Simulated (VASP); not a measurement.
A run of VASP 6.6.1 is set up as follows.

INCAR

```
PREC = Accurate
ENCUT = 500
EDIFF = 1E-6
ISMEAR = 0
SIGMA = 0.2
LREAL = False
LASPH = True
NELM = 120
ALGO = Normal
ISIF = 2
LWAVE = False
LCHARG = False
GGA = PE
NBANDS = 38
GGA_COMPAT = False
```

The input KPOINTS:

```
Automatic mesh
0
Gamma
  4 4 4
```

Contents of POSCAR:

```
HfMo2As4
1.0
    2.9579527556      1.7077748183      4.3150301649
   -2.9579527556      1.7077748183      4.3150301649
    0.0000000000     -3.4155496408      4.3150301632
Hf Mo As
1 2 4
Direct
    0.5000000000      0.5000000000      0.5000000000
    0.1907455559      0.1907455559      0.1907455559
    0.8092544441      0.8092544441      0.8092544441
    0.5000000000      0.5000000000      0.0000000000
    0.0000000000      0.5000000000      0.5000000000
    0.5000000000      0.0000000000      0.5000000000
    0.0000000000      0.0000000000      0.0000000000
```

Potentials or basis: VASP PAW PBE potentials, release 64 (Hf_pv, Mo_sv, As).

The run is started by

```sh
$ cat potpaw_PBE.64/Hf_pv/POTCAR potpaw_PBE.64/Mo_sv/POTCAR potpaw_PBE.64/As/POTCAR > POTCAR
$ mpirun -np 1 vasp_std > vasp.out
```

(1) Predict the largest force.

(2) Estimate the pressure.

## Answers

(1) 0.005 eV/Å.

(2) 0.3 GPa.

Timing: the PBE single point behind this (7 atoms in its input) needed 69 s (wall time) on one MPI rank of Intel Xeon 8481C. The host was shared with other jobs, which can slow a run.
